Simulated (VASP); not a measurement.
Wanted: the native input for a VASP 6.6.1 run.

```
Task                   : single point
Functional             : PBE
Potentials or basis    : VASP PAW PBE potentials, release 64 (P, N, Mg)
Cutoff                 : 520 eV
k mesh                 : 6 × 6 × 6
Occupations            : fermi-dirac, width 0.02 eV
Spin                   : no spin polarisation
Dipole correction      : no
Further INCAR settings : ALGO = Normal; EDIFF = 1e-06; NBANDS = 16
```

The structure of Mg3PN lies in POSCAR:

```
Mg3PN
1.0
    4.1515493141      0.0000000000      0.0000000000
    0.0000000000      4.1515493141      0.0000000000
    0.0000000000      0.0000000000      4.1515493141
P N Mg
1 1 3
Direct
    0.0000000000      0.0000000000      0.0000000000
    0.5000000000      0.5000000000      0.5000000000
    0.5000000000      0.5000000000      0.0000000000
    0.5000000000      0.0000000000      0.5000000000
    0.0000000000      0.5000000000      0.5000000000
```

The input as run:

INCAR

```
SYSTEM = Mg3PN
PREC = Accurate
ENCUT = 520
EDIFF = 1E-6
ISMEAR = -1
SIGMA = 0.02
LREAL = .False.
LASPH = .True.
NELM = 80
ALGO = Normal
ISIF = 2
LWAVE = .False.
LCHARG = .False.
GGA = PE
NBANDS = 16
```

KPOINTS

```
regular mesh
0
Gamma
  6 6 6
  0 0 0
```

Potentials or basis: VASP PAW PBE potentials, release 64 (P, N, Mg).

Launch:

```bash
$ cat potpaw_PBE.64/P/POTCAR potpaw_PBE.64/N/POTCAR potpaw_PBE.64/Mg/POTCAR > POTCAR
$ mpirun -np 1 vasp_std > vasp.out
```

It gave:

* Pressure: 1.9 GPa
* Band gap on the k mesh: 1.76 eV

Wall time 12 s on 1 thread of Intel Xeon 8481C, with other jobs on the host, peak memory 0.18 GiB.
